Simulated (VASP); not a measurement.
A run of VASP 6.6.1 is set up as follows.

Contents of INCAR:

```
ALGO = Normal ; DIPOL = 0.5 0.5 0.501
EDIFF = 1E-6 ; ENCUT = 400
GGA = PE ; GGA_COMPAT = F
IDIPOL = 3 ; ISIF = 2
ISMEAR = 0 ; IVDW = 12
LASPH = T ; LCHARG = F
LDIPOL = T ; LREAL = F
LWAVE = F ; NBANDS = 18
NELM = 120 ; NELMDL = -8
PREC = Accurate ; SIGMA = 0.02
```

File KPOINTS:

```
k-points
0
Gamma
  9 9 1
```

Contents of POSCAR:

```
GaPH2
1.0
    3.6450000000      0.0000000000      0.0000000000
   -1.8225000000      3.1566625968      0.0000000000
    0.0000000000      0.0000000000     32.0000000000
Ga P H
1 1 2
Direct
    0.3333333333      0.6666666667      0.5131332481
    0.6666666667      0.3333333333      0.4867726990
    0.3333333333      0.6666666667      0.5655702366
    0.6666666667      0.3333333333      0.4388827366
```

Potentials or basis: VASP PAW PBE potentials, release 64 (Ga_d, P, H).

Command:

```sh
$ cat potpaw_PBE.64/Ga_d/POTCAR potpaw_PBE.64/P/POTCAR potpaw_PBE.64/H/POTCAR > POTCAR
$ mpirun -np 1 vasp_std > vasp.out
```

(1) What does it give for the band gap on the k mesh?

(2) Predict the largest force.

## Answers

(1) 2.65 eV.

(2) 1.996 eV/Å.

Run time: the PBE+D3(BJ) single point behind this (4 atoms in its input) took 63 s of wall time on one MPI rank of Intel Xeon 6975P-C (Granite Rapids). The host was shared, so the time is rough.
